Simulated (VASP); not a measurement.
Wanted: the native input for a VASP 6.6.1 run.

```
Task                   : single point
Functional             : RPBE
Dispersion             : D3(BJ)
Potentials or basis    : VASP PAW PBE potentials, release 64 (Ba_sv)
Cutoff                 : 520 eV
k mesh                 : 6 × 6 × 6
Occupations            : fermi-dirac, width 0.1 eV
Spin                   : non-collinear spin, typed start
Starting moments       : [[0.354, 0.354, 0.0]] μB
Dipole correction      : no
Further INCAR settings : ALGO = Normal; EDIFF = 1e-06; NBANDS = 21
```

The structure of Ba lies in POSCAR:

```
Ba
1.0
   -2.5394840457      2.5394840457      2.5394840457
    2.5394840457     -2.5394840457      2.5394840457
    2.5394840457      2.5394840457     -2.5394840457
Ba
1
Direct
    0.0000000000      0.0000000000      0.0000000000
```

The input as run:

INCAR

```
SYSTEM = Ba
PREC     = Accurate       ! precision mode
ENCUT    = 520            ! plane-wave cutoff, eV
EDIFF    = 1E-6           ! SCF threshold, eV
ISMEAR   = -1             ! smearing method
SIGMA    = 0.1            ! smearing width, eV
LREAL    = .False.        ! projectors in reciprocal space
LASPH    = .True.         ! aspherical terms in the spheres
NELM     = 150            ! most SCF steps
ALGO     = Normal         ! electronic algorithm
ISIF     = 2              ! what is computed and relaxed
LWAVE    = .False.        ! write WAVECAR
LCHARG   = .True.         ! write CHGCAR
LNONCOLLINEAR= .True.         ! non-collinear magnetism
MAGMOM   = 0.354 0.354 0  ! initial moments
LORBIT   = 11             ! projections on sites
GGA      = RP             ! functional
IVDW     = 12             ! dispersion correction
LVHAR    = .True.       
NBANDS   = 21             ! bands
```

KPOINTS

```
regular mesh
0
Gamma
  6 6 6
  0 0 0
```

Potentials or basis: VASP PAW PBE potentials, release 64 (Ba_sv).

Run with:

```console
$ cat potpaw_PBE.64/Ba_sv/POTCAR > POTCAR
$ mpirun -np 1 vasp_ncl > vasp.out
```

It gave:

```
Pressure                                              : -5.4 GPa
Band gap on the k mesh                                : zero (bands 10 and 11 overlap by 0.63 eV)
Net moment                                            : 0.00 μB per cell
Valence electrons inside the program's atomic spheres : Ba 7.90
Dispersion energy per atom                            : -1.187 eV
```

Caveat: the cell stands under tension; the dispersion term is far too large for a dense solid, which distorts pressure and volume; the PAW data sets were made with another functional, which shifts forces and pressure a little; spin-orbit coupling is left out, which moves the levels of the heavy elements.

Wall time 4.5 min on 1 thread of Intel(R) Xeon(R) Platinum 8375C CPU @ 2.90GHz (Ice Lake) (shared host), peak memory 0.45 GiB.
